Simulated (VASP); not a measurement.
Here is a VASP 6.6.1 calculation.

INCAR

```
  PREC = Accurate
  ENCUT = 600
  EDIFF = 1E-6
  ISMEAR = 0
  SIGMA = 0.1
  LREAL = F
  LASPH = T
  NELM = 120
  ALGO = Normal
  ISIF = 2
  LWAVE = F
  LCHARG = T
  GGA = PE
  LELF = T
  LVHAR = T
  NBANDS = 22
  GGA_COMPAT = F
```

KPOINTS

```
Automatic mesh
0
Gamma
  14 14 10
```

POSCAR

```
MgSnO2
1.0
    3.4635076019      0.0000000000      0.0000000000
    0.0000000000      3.4635076019      0.0000000000
    0.0000000000      0.0000000000      5.2986837497
Mg Sn O
1 1 2
Direct
    0.5000000000      0.5000000000      0.5000000000
    0.0000000000      0.0000000000      0.0000000000
    0.0000000000      0.5000000000      0.3001623990
    0.5000000000      0.0000000000      0.6998376010
```

Potentials or basis: VASP PAW PBE potentials, release 64 (Mg, Sn_d, O).

Launch:

```bash
$ cat potpaw_PBE.64/Mg/POTCAR potpaw_PBE.64/Sn_d/POTCAR potpaw_PBE.64/O/POTCAR > POTCAR
$ mpirun -np 1 vasp_std > vasp.out
```

(1) Estimate the largest force.

(2) Estimate the band gap on the k mesh.

(3) Estimate the pressure.

## Answers

(1) 0.027 eV/Å.

(2) zero (bands 14 and 15 overlap by 0.13 eV).

(3) -0.3 GPa.

Caveat: semilocal functionals underestimate gaps, and a narrow one can read as zero; spin-orbit coupling is left out, which moves the levels of the heavy elements.

The PBE single point behind this (4 atoms in its input) took 3.9 min of wall time on one MPI rank of Intel Xeon 8259CL. The host was shared with other jobs.
